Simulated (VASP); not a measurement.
# MoS2 in VASP: a series of runs

Runs on MoS2. Level: PBEsol+U. Tasks: single point, relaxation of cell and atoms.

Program: VASP 6.6.1. These are calculated values, not measurements. Logs are shortened: lines on timing, memory, paths and dates and some standing lists are left out, and cuts for length are marked.

## Step 1: The cell of the first run

The cell holds a slab with vacuum, 3 atoms: a = 3.195 Å, b = 3.195 Å, c = 17.331 Å, α = 90.00°, β = 90.00°, γ = 120.00°.

## Step 2: Single point, PBEsol+U

INCAR reads:

```
SYSTEM = MoS2
PREC = Accurate
ENCUT = 520
EDIFF = 1E-6
ISMEAR = -1
SIGMA = 0.05
LREAL = .FALSE.
LASPH = .TRUE.
NELM = 150
ALGO = Normal
ISIF = 2
LWAVE = .FALSE.
LCHARG = .FALSE.
LMAXMIX = 4
LDAU = .TRUE.
LDAUTYPE = 2
LDAUL = 2 -1
LDAUU = 8 0
LDAUJ = 0 0
LDAUPRINT = 1
GGA = PS
NBANDS = 20
```

KPOINTS reads:

```
regular mesh
0
G
  10 10 2
  0 0 0
```

POSCAR reads:

```
MoS2
1.0
    3.1953301282      0.0000000000      0.0000000000
   -1.5976650641      2.7672370645      0.0000000000
    0.0000000000      0.0000000000     17.3308364685
Mo S
1 2
Direct
    0.0000000000      0.0000000000      0.0000000000
    0.3333333333      0.6666666667      0.9114108411
    0.3333333333      0.6666666667      0.0885891589
```

Potentials or basis: VASP PAW PBE potentials, release 64 (Mo_sv, S).

The run is started by

```
cat potpaw_PBE.64/Mo_sv/POTCAR potpaw_PBE.64/S/POTCAR > POTCAR
mpirun -np 1 vasp_std > vasp.out
```

OUTCAR:

```text
SYSTEM = MoS2
   PREC = Accurate
   ENCUT = 520
   EDIFF = 1E-6
   ISMEAR = -1
   LREAL = .FALSE.
   LASPH = .TRUE.
   NELM = 150
   ISIF = 2
   GGA = PS

 ion  position               nearest neighbor table
   1  0.000  0.000  0.000-   2 2.40   3 2.40   2 2.40   3 2.40   2 2.40   3 2.40
   2  0.333  0.667  0.911-   1 2.40   1 2.40   1 2.40
   3  0.333  0.667  0.089-   1 2.40   1 2.40   1 2.40

  LATTYP: Found a hexagonal cell.
 ALAT       =     3.1953301282
 C/A-ratio  =     5.4238015395

  Lattice vectors:

 A1 = (   3.1953301282,   0.0000000000,   0.0000000000)
 A2 = (  -1.5976650641,   2.7672370645,   0.0000000000)
 A3 = (   0.0000000000,   0.0000000000,  17.3308364685)

Analysis of symmetry for initial positions (statically):
=====================================================================
 Subroutine PRICEL returns:
 Original cell was already a primitive cell.

 Routine SETGRP: Setting up the symmetry group for a
 hexagonal supercell.

 Subroutine GETGRP returns: Found 12 space group operations
 (whereof 12 operations were pure point group operations)
 out of a pool of 24 trial point group operations.

The static configuration has the point symmetry D_3h.

Analysis of symmetry for dynamics (positions and initial velocities):
=====================================================================
 Subroutine PRICEL returns:
 Original cell was already a primitive cell.

 Routine SETGRP: Setting up the symmetry group for a
 hexagonal supercell.

 Subroutine GETGRP returns: Found 12 space group operations
 (whereof 12 operations were pure point group operations)
 out of a pool of 24 trial point group operations.

The dynamic configuration has the point symmetry D_3h.

 Subroutine INISYM returns: Found 12 space group operations
 (whereof 12 operations are pure point group operations),
 and found     1 'primitive' translations

----------------------------------------------------------------------------------------

                                     Primitive cell

  volume of cell :     153.2433

  direct lattice vectors                    reciprocal lattice vectors
     3.195330128  0.000000000  0.000000000     0.312956709  0.180685640  0.000000000
    -1.597665064  2.767237065  0.000000000     0.000000000  0.361371280  0.000000000
     0.000000000  0.000000000 17.330836468     0.000000000  0.000000000  0.057700619

  length of vectors
     3.195330128  3.195330128 17.330836468     0.361371280  0.361371280  0.057700619

  position of ions in fractional coordinates (direct lattice)
     0.000000000  0.000000000  0.000000000
     0.333333333  0.666666667  0.911410841
     0.333333333  0.666666667  0.088589159

  ion indices of the primitive-cell ions
   primitive index   ion index
                 1           1
                 2           2
                 3           3

----------------------------------------------------------------------------------------

 KPOINTS: regular mesh

Automatic generation of k-mesh.
 Grid dimensions read from file:
 generate k-points for:   10   10    2

 Generating k-lattice:

  Cartesian coordinates                     Fractional coordinates (reciprocal lattice)
     0.031295671  0.018068564  0.000000000     0.100000000  0.000000000  0.000000000
     0.000000000  0.036137128  0.000000000     0.000000000  0.100000000  0.000000000
     0.000000000  0.000000000  0.028850310     0.000000000  0.000000000  0.500000000

  Length of vectors
     0.036137128  0.036137128  0.028850310

  Shift w.r.t. Gamma in fractional coordinates (k-lattice)
     0.000000000  0.000000000  0.000000000

 Subroutine IBZKPT returns following result:
 ===========================================

 Found     28 irreducible k-points:

 Following reciprocal coordinates:
            Coordinates               Weight
  0.000000  0.000000  0.000000      1.000000
  0.100000 -0.000000  0.000000      6.000000
  0.200000 -0.000000  0.000000      6.000000
  0.300000 -0.000000  0.000000      6.000000
  0.400000 -0.000000  0.000000      6.000000
  0.500000 -0.000000  0.000000      3.000000
[... 16 lines left out ...]
  0.300000  0.100000  0.500000     12.000000
  0.400000  0.100000  0.500000     12.000000
 [... further k-points ...]
   k-points           NKPTS =     28   k-points in BZ     NKDIM =     28   number of bands    NBANDS=     20
   number of dos      NEDOS =    301   number of ions     NIONS =      3
   total plane-waves  NPLWV =  80640
   dimension x,y,z NGX =    24 NGY =   24 NGZ =  140
   dimension x,y,z NGXF=    48 NGYF=   48 NGZF=  280
   ions per type =               1   2
   NGX,Y,Z   is equivalent  to a cutoff of  12.49, 12.49, 13.43 a.u.
   NGXF,Y,Z  is equivalent  to a cutoff of  24.97, 24.97, 26.86 a.u.
 SYSTEM =  MoS2
   PREC   = accura    normal or accurate (medium, high low for compatibility)
   ISTART =      0    job   : 0-new  1-cont  2-samecut
   ICHARG =      2    charge: 1-file 2-atom 10-const
[... 75 lines left out ...]
  o =  0.3649  v =  1.0000  0.0000  0.0000  0.0000  0.0000  0.0000  0.0000  0.0000  0.0000  0.0000      0.0000  0.0000  0.0000  0.0000  0.0000  0.0000  0.0000  0.0000  0.0000  0.0000
  o =  0.3649  v =  0.0000  0.0000  0.0000  0.0000  0.0000  0.0000 -0.0000 -0.0000 -0.0000  1.0000      0.0000  0.0000  0.0000  0.0000  0.0000  0.0000  0.0000  0.0000  0.0000  0.0000
  o =  0.3649  v =  0.0000 -0.0000 -0.0000 -0.0000  1.0000  0.0000  0.0000  0.0000  0.0000  0.0000      0.0000  0.0000  0.0000  0.0000  0.0000  0.0000  0.0000  0.0000  0.0000  0.0000
  o =  0.4523  v =  0.0000 -0.0000 -1.0000  0.0000 -0.0000  0.0000  0.0000  0.0000  0.0000  0.0000      0.0000  0.0000  0.0000  0.0000  0.0000  0.0000  0.0000  0.0000  0.0000  0.0000
  o =  0.4523  v =  0.0000  0.0000  0.0000  0.0000  0.0000  0.0000 -0.0000 -1.0000  0.0000 -0.0000      0.0000  0.0000  0.0000  0.0000  0.0000  0.0000  0.0000  0.0000  0.0000  0.0000

 number of electron      25.9999999 magnetization

 Free energy of the ion-electron system (eV)
  ---------------------------------------------------
  ext. energy  EPLUGINS =         0.00000000
  ---------------------------------------------------
  free energy    TOTEN  =       -13.87851796 eV

  energy without entropy =      -13.87851790  energy(sigma->0) =      -13.87851793

 E-fermi :  -0.7821     XC(G=0):  -4.3895

 val. band max:       -1.5320315915   @ k =   0.0000   0.0000   0.0000
 cond. band min:      -0.0251763883   @ k =   0.3000   0.3000   0.5000
 fundamental gap:      1.5068552031
 Fermi energy:        -0.7820877486

 k-point     1 :       0.0000    0.0000    0.0000
  band No.  band energies     occupation
      1     -63.1068      2.00000
      2     -37.1572      2.00000
      3     -37.1044      2.00000
      4     -37.1044      2.00000
      5     -15.7107      2.00000
      6     -14.2439      2.00000
[... 12 lines left out ...]
     19       4.3657      0.00000
     20       4.3957      0.00000

 k-point     2 :       0.1000   -0.0000    0.0000
  band No.  band energies     occupation
      1     -63.1035      2.00000
      2     -37.1505      2.00000
      3     -37.1391      2.00000
      4     -37.1123      2.00000
      5     -15.5612      2.00000
      6     -14.1824      2.00000
[... 12 lines left out ...]
     19       4.5564      0.00000
     20       4.9684      0.00000

 k-point     3 :       0.2000   -0.0000    0.0000
  band No.  band energies     occupation
      1     -63.0946      2.00000
      2     -37.2289      2.00000
      3     -37.1330      2.00000
      4     -37.1329      2.00000
      5     -15.1466      2.00000
      6     -14.0123      2.00000
[... 12 lines left out ...]
     19       5.0993      0.00000
     20       5.9346      0.00000

 k-point     4 :       0.3000   -0.0000    0.0000
  band No.  band energies     occupation
      1     -63.0836      2.00000
      2     -37.3382      2.00000
      3     -37.1584      2.00000
      4     -37.1111      2.00000
      5     -14.5725      2.00000
      6     -13.7792      2.00000
[... 429 lines left out ...]
 k-point    23 :       0.3000    0.1000    0.5000
  band No.  band energies     occupation
      1     -63.0774      2.00000
      2     -37.3840      2.00000
      3     -37.1875      2.00000
      4     -37.0989      2.00000
      5     -14.2140      2.00000
      6     -13.6314      2.00000
[... 12 lines left out ...]
     19       6.3295      0.00000
     20       6.4583      0.00000

 k-point    24 :       0.4000    0.1000    0.5000
  band No.  band energies     occupation
      1     -63.0713      2.00000
      2     -37.4401      2.00000
      3     -37.2056      2.00000
      4     -37.0867      2.00000
      5     -13.8111      2.00000
      6     -13.4721      2.00000
[... 12 lines left out ...]
     19       6.8930      0.00000
     20       6.9955      0.00000

 [... further k-points ...]

------------------------ aborting loop because EDIFF is reached ----------------------------------------

  FORCE on cell =-STRESS in cart. coord.  units (eV):
  Direction    XX          YY          ZZ          XY          YZ          ZX
  --------------------------------------------------------------------------------------
  -------------------------------------------------------------------------------------
  Total        0.3809057      0.3809057      2.1312418      0.0000000     -0.0000000      0.0000000
  in kB        3.9824142      3.9824142     22.2823854      0.0000000     -0.0000000      0.0000000
  external PRESSURE =      10.0824046 kB  Pullay stress =       0.0000000 kB

 VOLUME and BASIS-vectors are now :
 -----------------------------------------------------------------------------
  energy-cutoff  :      520.00
  volume of cell :      153.24
      direct lattice vectors                 reciprocal lattice vectors
     3.195330128  0.000000000  0.000000000     0.312956709  0.180685640  0.000000000
    -1.597665064  2.767237065  0.000000000     0.000000000  0.361371280  0.000000000
     0.000000000  0.000000000 17.330836468     0.000000000  0.000000000  0.057700619

 POSITION                                       TOTAL-FORCE (eV/Angst)
 -----------------------------------------------------------------------------------
      0.00000      0.00000      0.00000        -0.000000     -0.000000      0.000000
     -0.00000      1.84482     15.79551         0.000000      0.000000     -0.701143
     -0.00000      1.84482      1.53532        -0.000000      0.000000      0.701143
 -----------------------------------------------------------------------------------
    total drift:                                0.000000     -0.000000     -0.000000

  FREE ENERGIE OF THE ION-ELECTRON SYSTEM (eV)
  ---------------------------------------------------
  free  energy   TOTEN  =       -13.8785179577 eV

  energy  without entropy=      -13.8785179049  energy(sigma->0) =      -13.87851793
```

It took 3.9 min on 1 thread of Intel Xeon 8259CL, shared host; peak memory 0.26 GiB.

What came out:

```
Free energy            : -13.8785 eV
Largest force          : 0.701 eV/Å
Band gap on the k mesh : 1.51 eV (least direct gap 1.54 eV)
```

Forces on the atoms (eV/Å):
```
Mo   0.000  0.000  0.000
S    0.000  0.000 -0.701
S    0.000  0.000  0.701
```

Eigenvalues of the final occupation matrices:
| site | spin | trace | eigenvalues |
| --- | --- | --- | --- |
| site 1 d | 1 | 1.91 | 0.36 0.36 0.36 0.36 0.45 |
| site 1 d | 2 | 1.91 | 0.36 0.36 0.36 0.36 0.45 |

Caveat: there is no dipole correction, which matters where the two faces differ; the PAW data sets were made with another functional, which shifts forces and pressure a little.

## Step 3: Relaxation of cell and atoms, PBEsol+U

This run uses another cell than the first one.

INCAR reads:

```
  PREC = Accurate
  ENCUT = 600
  EDIFF = 1E-7
  ISMEAR = -1
  SIGMA = 0.05
  LREAL = F
  LASPH = T
  NELM = 150
  ALGO = Normal
  ISIF = 3
  LWAVE = F
  LCHARG = F
  LMAXMIX = 4
  LDAU = T
  LDAUTYPE = 2
  LDAUL = 2 -1
  LDAUU = 1 0
  LDAUJ = 0 0
  LDAUPRINT = 1
  GGA = PS
  IBRION = 2
  NSW = 60
  EDIFFG = -0.01
```

KPOINTS reads:

```
Automatic mesh
0
Gamma
  10 10 2
```

POSCAR reads:

```
MoS2
1.0
    3.1841260822      0.0000000000      0.0000000000
   -1.5920630411      2.7575340760      0.0000000000
    0.0000000000      0.0000000000     17.3345999500
Mo S
1 2
Direct
    0.0000000000      0.0000000000      0.0000000000
    0.3333333333      0.6666666667      0.9105070200
    0.3333333333      0.6666666667      0.0894929800
```

Potentials or basis: VASP PAW PBE potentials, release 64 (Mo_sv, S).

The run is started by

```
cat potpaw_PBE.64/Mo_sv/POTCAR potpaw_PBE.64/S/POTCAR > POTCAR
mpirun -np 1 vasp_std > vasp.out
```

Wall time 16 min (1 thread of Intel Xeon 8259CL, shared host); peak memory 0.36 GiB.

Results (log left out):

| Item | Value |
| --- | --- |
| Free energy | -22.2234 eV |
| Relaxed cell | a = 3.145 Å, b = 3.145 Å, c = 17.393 Å, α = 90.00°, β = 90.00°, γ = 120.00° |
| Space group after relaxing (to 0.1 Å) | P-6m2 (No. 187) |
| Energy gained by relaxing | 4.9 meV/atom |
| Ionic steps | 5 |
| Band gap on the k mesh | 2.01 eV (least direct gap 2.05 eV) |

Forces in eV/Å, atoms in the order of the input:
```
Mo   0.000  0.000  0.000
S    0.000  0.000 -0.002
S    0.000  0.000  0.002
```

Step by step:
```
step  energy change (eV)  largest force (eV/Å)  pressure (GPa)  volume (Å³)
   1              0.0000                0.0815           -0.96       152.20
   2              0.0058                0.5637            1.60       145.60
   3             -0.0117                0.1991            0.13       149.18
   4             -0.0141                0.0839           -0.07       148.85
   5             -0.0148                0.0023           -0.01       148.95
```

Final structure:
```yaml
crystal:
  lattice:
    - [3.14466, 0.00000, 0.00000]
    - [-1.57233, 2.72336, 0.00000]
    - [0.00000, 0.00000, 17.39285]
  atoms:
    - { symbol: Mo, position: [0.00000, 0.00000, 0.00000] }
    - { symbol: S, position: [0.33333, 0.66667, 0.91029] }
    - { symbol: S, position: [0.33333, 0.66667, 0.08971] }
```

Levels at points of the mesh, in eV from the valence-band top:
```tsv
k point	band 10	band 11	band 12	band 13	band 14	band 15	band 16	band 17
(0.00, 0.00, 0.00)	-1.78	-1.36	-1.36	0.00	2.97	2.97	3.23	3.23
(0.50, 0.00, 0.00)	-3.10	-1.85	-0.82	-0.59	2.49	2.98	4.03	4.56
(0.00, 0.00, 0.50)	-1.78	-1.36	-1.36	0.00	2.97	2.97	3.23	3.23
(0.50, 0.00, 0.50)	-3.10	-1.85	-0.82	-0.59	2.49	2.98	4.03	4.56
```

Eigenvalues of the final occupation matrices:
```csv
site,spin,trace,eigenvalues
site 1 d,1,2.01,0.39 0.39 0.40 0.40 0.42
site 1 d,2,2.01,0.39 0.39 0.40 0.40 0.42
```

Caveat: there is no dipole correction, which matters where the two faces differ; the relaxation moved the vacuum too, so the length across it says nothing of the material; the PAW data sets were made with another functional, which shifts forces and pressure a little.

## Step 4: Relaxation of cell and atoms, PBEsol+U

This run uses another cell than the first one.

INCAR reads:

```
SYSTEM = MoS2
ALGO = Normal ; EDIFF = 1E-6
EDIFFG = -0.01 ; ENCUT = 600
GGA = PS ; IBRION = 2
ISIF = 3 ; ISMEAR = -1
LASPH = .True. ; LCHARG = .False.
LDAU = .True. ; LDAUJ = 0 0
LDAUL = 2 -1 ; LDAUPRINT = 1
LDAUTYPE = 2 ; LDAUU = 2 0
LMAXMIX = 4 ; LREAL = .False.
LWAVE = .False. ; NELM = 150
NSW = 60 ; PREC = Accurate
SIGMA = 0.05
```

KPOINTS reads:

```
k-points
0
Gamma
  10 10 2
  0 0 0
```

POSCAR is that of step 3.

The run is started by

```
cat potpaw_PBE.64/Mo_sv/POTCAR potpaw_PBE.64/S/POTCAR > POTCAR
mpirun -np 1 vasp_std > vasp.out
```

Wall time 12 min (1 thread of Intel Xeon 8259CL, shared host); peak memory 0.35 GiB.

It converged, with:

* Free energy: -21.0232 eV
* Relaxed cell: a = 3.149 Å, b = 3.149 Å, c = 17.408 Å, α = 90.00°, β = 90.00°, γ = 120.00°
* Space group after relaxing (to 0.1 Å): P-6m2 (No. 187)
* Energy gained by relaxing: 3.8 meV/atom
* Ionic steps: 5
* Largest force after relaxing: 0.004 eV/Å
* Band gap on the k mesh: 2.00 eV (least direct gap 2.03 eV)

Forces in eV/Å, atoms in the order of the input:
```
Mo   0.000  0.000  0.000
S    0.000  0.000 -0.004
S    0.000  0.000  0.004
```

Step by step:
| step | energy change (eV) | largest force (eV/Å) | pressure (GPa) | volume (Å³) |
| --- | --- | --- | --- | --- |
| 1 | 0.0000 | 0.0137 | -0.75 | 152.20 |
| 2 | -0.0013 | 0.3859 | 1.12 | 147.02 |
| 3 | -0.0092 | 0.1884 | 0.20 | 149.48 |
| 4 | -0.0104 | 0.1228 | -0.13 | 149.44 |
| 5 | -0.0115 | 0.0036 | 0.00 | 149.45 |

Final structure:
```
CELL_PARAMETERS angstrom
3.14854 0.00000 0.00000
-1.57427 2.72671 0.00000
0.00000 0.00000 17.40848
ATOMIC_POSITIONS crystal
Mo 0.00000 0.00000 0.00000
S 0.33333 0.66667 0.91025
S 0.33333 0.66667 0.08975
```

Levels at points of the mesh, in eV from the valence-band top:
```csv
k point,band 11,band 12,band 13,band 14,band 15,band 16
"(0.00, 0.00, 0.00)",-1.34,-1.34,0.00,2.96,2.96,3.21
"(0.50, 0.00, 0.00)",-1.85,-0.83,-0.60,2.49,2.97,4.02
"(0.00, 0.00, 0.50)",-1.34,-1.34,0.00,2.96,2.96,3.21
"(0.50, 0.00, 0.50)",-1.85,-0.83,-0.60,2.49,2.97,4.02
```

Eigenvalues of the final occupation matrices:
```tsv
site	spin	trace	eigenvalues
site 1 d	1	2.00	0.39 0.39 0.40 0.40 0.42
site 1 d	2	2.00	0.39 0.39 0.40 0.40 0.42
```

Caveat: there is no dipole correction, which matters where the two faces differ; the relaxation moved the vacuum too, so the length across it says nothing of the material; the PAW data sets were made with another functional, which shifts forces and pressure a little.

## Step 5: Overview

```csv
task,U,cell,cutoff (eV),gap on the mesh (eV),relaxed volume (Å³/atom)
single point,Mo d U = 8.0 eV,"a = 3.195, b = 3.195, c = 17.331 Å, angles 90.0, 90.0, 120.0°, 3 atoms, atomic positions A",520,1.51,-
relaxation of cell and atoms,Mo d U = 1.0 eV,"relaxed from a = 3.184, b = 3.184, c = 17.335 Å, angles 90.0, 90.0, 120.0°, 3 atoms, atomic positions B",600,2.01,49.65
relaxation of cell and atoms,Mo d U = 2.0 eV,"relaxed from a = 3.184, b = 3.184, c = 17.335 Å, angles 90.0, 90.0, 120.0°, 3 atoms, atomic positions B",600,2.00,49.82
```

Alike in all rows: level PBEsol+U; potentials or basis VASP PAW PBE potentials, release 64 (Mo_sv, S); no spin polarisation; k mesh 10 × 10 × 2; smearing fermi-dirac 0.05 eV.

Caveats: there is no dipole correction, which matters where the two faces differ; the PAW data sets were made with another functional, which shifts forces and pressure a little; the relaxation moved the vacuum too, so the length across it says nothing of the material (at least some runs).

Total energies depend on the potentials used, so only differences within one code and one set of settings carry meaning.
